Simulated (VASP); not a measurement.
A run of VASP 6.6.1:

INCAR

```
PREC     = Accurate       # precision mode
ENCUT    = 910            # plane-wave cutoff, eV
EDIFF    = 1E-6           # SCF threshold, eV
ISMEAR   = -1             # smearing method
SIGMA    = 0.02           # smearing width, eV
LREAL    = Auto         
LASPH    = T              # aspherical terms in the spheres
NELM     = 120            # most SCF steps
ALGO     = Normal         # electronic algorithm
ISIF     = 2              # what is computed and relaxed
LWAVE    = F              # write WAVECAR
LCHARG   = F              # write CHGCAR
GGA      = PE             # functional
IVDW     = 12             # dispersion correction
NBANDS   = 70             # bands
GGA_COMPAT= F
```

The input KPOINTS:

```
regular mesh
0
Gamma
  1 1 1
```

The input POSCAR:

```
H2CO
1.0
    7.8729940000      0.0000000000      0.0000000000
    0.0000000000      7.8729940000      0.0000000000
    0.0000000000      0.0000000000      7.8729940000
O C H
8 8 16
Direct
    0.8902556961     -0.0564672659      0.7032862271
   -0.0174146818     -0.0053023945      0.1141266276
    0.1965297453      0.5843997249      0.4797745225
    0.7582869048      0.3182830579      0.5659982786
    0.3318497066      0.1713246361      0.8345859418
    0.4797336963      0.8190603712      0.2251972514
    0.9947534322      0.4429394569      0.0703735684
    0.5218637290      0.2806636055      0.2252389426
    0.7818371144     -0.0075771216      0.8013758059
    0.1289320123      0.0440084700      0.1045177426
    0.1538386878      0.7323818015      0.4661179153
    0.8687194733      0.2731678876      0.4670642094
    0.2745489127      0.2912444470      0.7558315679
    0.5023315721      0.6861059150      0.1497444266
    0.9504769528      0.5764097177      0.0079418251
    0.4502220505      0.2150719201      0.3448968057
    0.7467257817      0.1287196370      0.8131428454
    0.7126197729     -0.0975912028      0.8863328159
    0.1639444505      0.1778572876      0.1332598519
    0.2354991429     -0.0403433947      0.0670468227
    0.2495234422      0.8327177579      0.4359786377
    0.0185046068      0.7724111939      0.4767452788
    0.9909131567      0.3450754848      0.4567581810
    0.8523282324      0.1620080696      0.3797357732
    0.1387958064      0.3305395152      0.7666595062
    0.3529033706      0.3687721186      0.6665844556
    0.4744805520      0.6759811232      0.0105972770
    0.5463988701      0.5675359657      0.2126102088
    0.9659058368      0.7006292024      0.0743640019
    0.8904521539      0.5822233609     -0.1205522160
    0.5094745661      0.1150176366      0.4264342805
    0.3189880534      0.2546316145      0.3822393211
```

Potentials or basis: VASP PAW PBE potentials, release 64 (O_h, C_h, H_h).

Run with:

```bash
$ cat potpaw_PBE.64/O_h/POTCAR potpaw_PBE.64/C_h/POTCAR potpaw_PBE.64/H_h/POTCAR > POTCAR
$ mpirun -np 1 vasp_gam > vasp.out
```

Hardware: 1 thread of Intel(R) Xeon(R) Platinum 8259CL CPU @ 2.50GHz (Skylake/Cascade Lake), on a shared host.

Question: Estimate the wall time of this run.

Answer: It took 2.1 min on 1 thread of Intel(R) Xeon(R) Platinum 8259CL CPU @ 2.50GHz (Skylake/Cascade Lake) (shared host), peak memory 0.89 GiB. Counts: scf iterations 17, k points 1.
